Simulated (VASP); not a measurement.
CoSi2: single point with PBEsol

Crystal: CoSi2.

```xyz
3
Lattice="0.0000 2.7891 2.5898 2.7891 0.0000 2.5898 2.7891 2.7891 0.0000" Properties=species:S:1:pos:R:3 pbc="T T T"
Co    0.0000    0.0000    0.0000
Si    1.3945    1.3945    1.2949
Si    4.1836    4.1836    3.8848
```

This cell differs from its parent crystal: strain +0.050 along x and y, -0.025 along z.

- Program: VASP 6.6.1
- Task: single point
- Functional: PBEsol
- Potentials or basis: VASP PAW PBE potentials, release 64 (Co, Si)
- Cutoff: 520 eV
- k mesh: 16 × 16 × 16
- Occupations: gaussian, width 0.15 eV
- Spin: no spin polarisation
- Dipole correction: no
- Further INCAR settings: ALGO = Normal; EDIFF = 1e-06; NBANDS = 16

```
Pressure               : -11.5 GPa
Band gap on the k mesh : zero (an odd number of electrons rules out a gap without spin polarisation)
```

Stress tensor (GPa, compression positive):
```
-14.00   0.00   0.00
  0.00 -14.00   0.00
  0.00   0.00  -6.58
```

Levels at points of the mesh, in eV from the Fermi level:
```
           k point  band 7  band 8  band 9  band 10  band 11  band 12
(0.00, 0.00, 0.00)    0.39    2.62    3.13     3.13     3.57     3.57
(0.50, 0.00, 0.00)   -1.47   -0.68   -0.27     2.67     3.06     3.19
(0.50, 0.50, 0.00)   -1.77   -1.62   -1.26     1.09     2.61     8.69
(0.50, 0.00, 0.50)   -1.88   -1.68   -1.16     1.55     3.00     8.15
```

It took 4.7 min on 1 thread of Intel Xeon 8259CL, on a shared host, peak memory 0.34 GiB.

Caveat: the cell differs from its parent crystal (strain +0.050 along x and y, -0.025 along z); the cell stands under tension; the PAW data sets were made with another functional, which shifts forces and pressure a little; the run has no spin polarisation. Spin polarisation is off, so any magnetic state and its effect on volume and gap are missing.
